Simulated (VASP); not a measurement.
In2O3:

```
CELL_PARAMETERS angstrom
2.04629 1.18142 5.83569
-2.04629 1.18142 5.83569
0.00000 -2.36285 5.83569
ATOMIC_POSITIONS crystal
In 0.68751 0.68751 0.68751
In 0.21631 0.21631 0.21631
O 0.87208 0.87208 0.87208
O 0.77583 0.77583 0.77583
O 0.44901 0.44901 0.44901
```

The cell was generated, and may not be a known phase.

Base run:

```yaml
Program: VASP 6.6.1
Functional: PBE
Potentials_or_basis: VASP PAW PBE potentials, release 64 (In_d, O)
Cutoff: 600 eV
k_mesh: 6 × 6 × 6
Occupations: gaussian, width 0.1 eV
Spin: collinear spin, ferromagnetic start
Starting_moments: "[0.0, 0.0, 1.0, 1.0, 1.0] μB"
```

Its results: pressure 20.6 GPa; largest force 21.753 eV/Å.

Task: The run is repeated on the same cell with these changes: spin from collinear spin, ferromagnetic start to no spin polarisation; further incar settings from ALGO = Normal; EDIFF = 1e-06; NBANDS = 34 to ALGO = Normal; EDIFF = 1e-06; NBANDS = 30. What comes out?

Result: Pressure 18.5 GPa; largest force 22.633 eV/Å.

Caveats: forces of over 1 eV/Å act on the atoms, so gaps and moduli don't describe the material at rest; the stress differs along the axes, from -1 to 64 GPa (at least some runs); the stress differs along the axes, from -1 to 57 GPa (at least some runs).

Cost: of two timed runs behind this (PBE single point; inputs of 5 atoms), the shorter took 7 min of wall time and the longer 22 min, on one MPI rank of virtual AMD Turin. Launch command: `mpirun -np 1 vasp_std > vasp.out`. The hosts were shared, so the times are rough.
